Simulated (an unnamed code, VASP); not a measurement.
# Ti in VASP and in the unnamed code

The input POSCAR:

```
Ti
1.0
    2.9101302477      0.0000000000      0.0000000000
   -1.4550651239      2.5202467229      0.0000000000
    0.0000000000      0.0000000000      4.6167490031
Ti
2
Direct
    0.6666666667      0.3333333333      0.7500000000
    0.3333333333      0.6666666667      0.2500000000
```

File INCAR.step1:

```
PREC     = Accurate       # precision mode
ENCUT    = 520            # plane-wave cutoff, eV
EDIFF    = 1E-5           # SCF threshold, eV
ISMEAR   = -1             # smearing method
SIGMA    = 0.05           # smearing width, eV
LREAL    = False          # projectors in reciprocal space
LASPH    = True           # aspherical terms in the spheres
NELM     = 60             # most SCF steps
ALGO     = Normal         # electronic algorithm
ISIF     = 2              # what is computed and relaxed
LWAVE    = True           # write WAVECAR
LCHARG   = False          # write CHGCAR
NBANDS   = 19             # bands
GGA      = PE             # functional
```

The input INCAR.step2:

```
PREC     = Accurate       # precision mode
ENCUT    = 520            # plane-wave cutoff, eV
EDIFF    = 1E-6           # SCF threshold, eV
ISMEAR   = -1             # smearing method
SIGMA    = 0.05           # smearing width, eV
LREAL    = False          # projectors in reciprocal space
LASPH    = True           # aspherical terms in the spheres
NELM     = 60             # most SCF steps
ALGO     = Normal         # electronic algorithm
ISIF     = 2              # what is computed and relaxed
LWAVE    = False          # write WAVECAR
LCHARG   = False          # write CHGCAR
GGA      = PE             # functional
LHFCALC  = True           # exact exchange
HFSCREEN = 0.2079         # screening, 1/A
PRECFOCK = Normal       
NBANDS   = 19             # bands
ISTART   = 1
```

KPOINTS

```
Automatic mesh
0
Gamma
  5 5 3
```

input.yaml

```yaml
crystal:
  lattice:
    - [2.9101302477, 0.0, 0.0]
    - [-1.4550651239, 2.5202467229, 0.0]
    - [0.0, 0.0, 4.6167490031]
  atoms:
    - { symbol: Ti, position: [0.6666666667, 0.3333333333, 0.75] }
    - { symbol: Ti, position: [0.3333333333, 0.6666666667, 0.25] }
hamiltonian:
  xc: hse06
  pseudopotentials: { kind: paw }
kpoints:
  mp_grid: { grid: [5, 5, 3] }
scf:
  occupations: { method: fermi_dirac, width: 0.05 }
output:
  forces: true
  stress: true
  eigenvalues: true
```

Alike in both runs: task single point; functional HSE06; k mesh 5 × 5 × 3; occupations fermi-dirac, width 0.05 eV; no spin polarisation.

|  | VASP | unnamed code |
| --- | --- | --- |
| version | VASP 6.6.1 | unnamed code |
| potentials or method | VASP PAW PBE potentials, release 64 (Ti_sv) | unnamed-code PAW |
| plane-wave cutoff (eV) | 520 | 420 |
| valence electrons in the cell | 24 | 24 |

|  | VASP | unnamed code | unnamed code less VASP |
| --- | --- | --- | --- |
| gap on the k mesh at the Fermi level (eV) | none | none | - |
| pressure (GPa) | 0.8 | 1.4 | +0.63 |
| traceless stress, the component that is largest in VASP (GPa) | -2.97 | -3.00 | -0.032 |

A gap of «none» marks a metal or a gap that the smearing closes. The functional is the same, so the differences come from potentials, cutoffs and numerics.

The k mesh is coarse, so the values compare programs but aren't converged.

Cost of the runs:

- unnamed code: 7.5 s of wall time on 2 threads of an AMD EPYC 7B13 (Zen 3), started by `dft run input.yaml --threads 2 --pin off --max-ram 5632MiB --backend cpu --events-out ev --progress --plain --runs-dir out`.

Each time is that of a single run on a host shared with other jobs, which can slow it. A run may also have computed things that aren't shown. The unnamed code was a development build. These times show the scale of the cost.
